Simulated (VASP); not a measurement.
Ni, 3 atoms in the cell. Symmetry: Fm-3m, No. 225, cubic system. The conventional cell has a = 3.519 Å, b = 3.519 Å, c = 3.519 Å, α = 90.00°, β = 90.00°, γ = 90.00°. Ni (site symmetry m-3m) has 12 Ni at 2.49 Å within 3.3 Å. 

- Program: VASP 6.6.1
- Task: single point
- Functional: PBE
- Potentials or basis: VASP PAW PBE potentials, release 64 (Ni)
- Cutoff: 520 eV
- k mesh: 19 × 19 × 7
- Occupations: fermi-dirac, width 0.05 eV
- Spin: collinear spin, ferromagnetic start
- Starting moments: [1.0, 1.0, 1.0] μB
- Dipole correction: no
- Further INCAR settings: ALGO = Normal; EDIFF = 1e-06; NBANDS = 26

Potentials or basis: VASP PAW PBE potentials, release 64 (Ni).

Run with:

```bash
$ cat potpaw_PBE.64/Ni/POTCAR > POTCAR
$ mpirun -np 1 vasp_std > vasp.out
```

Hardware: 1 thread of Intel Xeon 8481C, on a shared host.

Q: How long does it take, and how much memory?

A: Wall time 5.6 min on 1 thread of Intel Xeon 8481C, on a shared host, peak memory 0.38 GiB. Counts: scf iterations 13, k points 250.
